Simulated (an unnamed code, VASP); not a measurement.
**Two plane-wave programs on ZnS**

File INCAR:

```
PREC     = Accurate       # precision mode
ENCUT    = 400            # plane-wave cutoff, eV
EDIFF    = 1E-8           # SCF threshold, eV
ISMEAR   = -1             # smearing method
SIGMA    = 0.03           # smearing width, eV
LREAL    = F              # projectors in reciprocal space
LASPH    = T              # aspherical terms in the spheres
NELM     = 120            # most SCF steps
ALGO     = Normal         # electronic algorithm
ISIF     = 2              # what is computed and relaxed
LWAVE    = F              # write WAVECAR
LCHARG   = F              # write CHGCAR
GGA      = PE             # functional
LEFG     = T            
NBANDS   = 26             # bands
GGA_COMPAT= F
```

The input KPOINTS:

```
regular mesh
0
Gamma
  8 8 5
```

File POSCAR:

```
ZnS
1.0
    3.8109987816      0.0190549939      0.0190549939
   -1.8889972820      3.2908942616      0.0069746118
    0.0311700000      0.0311700000      6.2340000000
Zn S
2 2
Direct
    0.3333333333      0.6666666667      0.0000000000
    0.6666666667      0.3333333333      0.5000000000
    0.3333333333      0.6666666667      0.3850000000
    0.6666666667      0.3333333333      0.8850000000
```

Input for the unnamed code:

```yaml
crystal:
  lattice:
    - [3.8109987816, 0.0190549939, 0.0190549939]
    - [-1.888997282, 3.2908942616, 0.0069746118]
    - [0.03117, 0.03117, 6.234]
  atoms:
    - { symbol: Zn, position: [0.3333333333, 0.6666666667, 0.0] }
    - { symbol: Zn, position: [0.6666666667, 0.3333333333, 0.5] }
    - { symbol: S, position: [0.3333333333, 0.6666666667, 0.385] }
    - { symbol: S, position: [0.6666666667, 0.3333333333, 0.885] }
kpoints:
  mp_grid: { grid: [8, 8, 5] }
scf:
  occupations: { method: fermi_dirac, width: 0.03 }
hamiltonian:
  xc: pbe
  pseudopotentials: { kind: paw }
output:
  forces: true
  stress: true
  eigenvalues: true
  efg: { contact_densities: true }
  write_density: true
  write_potential: true
  elf: true
  volumetric_format: npy
```

Change from the starting cell: equal xy, yz and zx shear strains of +1 %, PAW files.

Alike in both runs: task electric field gradients; functional PBE; k mesh 8 × 8 × 5; occupations fermi-dirac, width 0.03 eV; no spin polarisation.

|  | VASP | unnamed code |
| --- | --- | --- |
| version | VASP 6.6.1 | unnamed code |
| potentials or method | VASP PAW PBE potentials, release 64 (Zn, S) | PAW with the unnamed code's default frozen-core files, scalar-relativistic |
| plane-wave cutoff (eV) | 400 | 420 |
| valence electrons in the cell | 36 | 36 |

```csv
,VASP,unnamed code,unnamed code less VASP
gap on the k mesh at the Fermi level (eV),2.23,2.23,-0.004
pressure (GPa),2.3,2.3,+0.07
"traceless stress, the component that is largest in VASP (GPa)",-1.38,-1.36,+0.023
rms of the force components (eV/Å),0.193,0.191,-0.0017
size of Vzz on the site where it differs most (V/Å²),19.5,18.3,-1.15
```

Atom by atom the forces differ by 0.002 eV/Å (rms over components).

Run times:

|  | unnamed code | VASP |
| --- | --- | --- |
| wall time | 15 s | not given |
| run on | 1 thread | 1 core |
| processor | Intel Xeon 6975P-C (Granite Rapids) | virtual AMD Turin |
| launch command | `dft run input.yaml --threads 1 --pin off --max-ram 4096MiB --backend cpu --events-out ev --progress --plain --runs-dir out` | `mpirun -np 1 vasp_std > vasp.out` |

Each run was timed once on a shared host, so it is rough. A run may also have computed things that aren't shown. The unnamed code was a development build.
